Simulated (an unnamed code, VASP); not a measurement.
Ni: VASP beside the unnamed code

The input INCAR:

```
SYSTEM = Ni
ALGO = Fast ; EDIFF = 1E-6
ENCUT = 520 ; GGA = PE
ISIF = 2 ; ISMEAR = 0
ISPIN = 2 ; LASPH = .TRUE.
LCHARG = .TRUE. ; LELF = .TRUE.
LMAXMIX = 4 ; LORBIT = 11
LREAL = .FALSE. ; LVHAR = .TRUE.
LWAVE = .FALSE. ; MAGMOM = 0.8 0.8
NBANDS = 21 ; NELM = 150
PREC = Accurate ; SIGMA = 0.05
```

File KPOINTS:

```
k-points
0
G
  14 14 10
  0 0 0
```

Contents of POSCAR:

```
Ni
1.0
    0.0000000000      1.7593096176     -1.7593096176
    0.0000000000      1.7593096176      1.7593096176
    3.5186192352      0.0000000000      0.0000000000
Ni
2
Direct
    0.0000000000      0.0000000000      0.0000000000
    0.5000000000      0.5000000000      0.5000000000
```

Input for the unnamed code:

```yaml
crystal:
  lattice:
    - [0.0, 1.7593096176, -1.7593096176]
    - [0.0, 1.7593096176, 1.7593096176]
    - [3.5186192352, 0.0, 0.0]
  atoms:
    - { symbol: Ni, position: [0.0, 0.0, 0.0], spin: 0.8 }
    - { symbol: Ni, position: [0.5, 0.5, 0.5], spin: 0.8 }
basis:
  ecutwfc: 420
  ecutrho_ratio: 4
kpoints:
  mp_grid: { grid: [14, 14, 10] }
hamiltonian:
  xc: pbe
scf:
  occupations: { method: gaussian, width: 0.05 }
  lower_state_search: "off"
output:
  forces: true
  stress: true
  eigenvalues: true
  populations: true
magnetization:
  spin_polarized: true
```

Alike in both runs: task single point; functional PBE; k mesh 14 × 14 × 10; occupations gaussian, width 0.05 eV; collinear spin.

|  | VASP | unnamed code |
| --- | --- | --- |
| version | VASP 6.6.1 | unnamed code |
| potentials or method | VASP PAW PBE potentials, release 64 (Ni) | scalar-relativistic, plane waves, PAW |
| plane-wave cutoff (eV) | 520 | 420 |
| valence electrons in the cell | 20 | 36 |

The unnamed code gave:

```
gap on the k mesh at the Fermi level (eV)                     : none
pressure (GPa)                                                : -0.1
traceless stress, the component that is largest in VASP (GPa) : 0.05
net moment per atom (μB)                                      : 0.63
size of the moment on the site where the two differ most (μB) : 0.66
```

Problem. What did VASP give for the same quantities?

Solution. gap on the k mesh at the Fermi level (eV): none; pressure (GPa): -0.3; traceless stress, the component that is largest in VASP (GPa): 0.10; net moment per atom (μB): 0.61; size of the moment on the site where the two differ most (μB): 0.62.

Site moments also hang on the region over which each program counts them. A gap of «none» marks a metal or a gap that the smearing closes. VASP's potentials hold 20 valence electrons a cell and the unnamed code's 36, so a difference there can come from the potentials and not from the codes.

Time and hardware:

|  | VASP | unnamed code |
| --- | --- | --- |
| wall time | not given | 22 s |
| run on | 1 core | 2 threads |
| processor | Intel Xeon 6975P-C (Granite Rapids) | Arm Neoverse N1 |
| launch command | `mpirun -np 1 vasp_std > vasp.out` | `dft run input.yaml --threads 2 --pin off --max-ram 5120MiB --backend cpu --events-out ev --progress --plain --runs-dir out` |

Each run was timed once on a host shared with other jobs, which can slow it. A time includes anything else that the run computed. The unnamed code was a development build. These times show the scale of the cost.
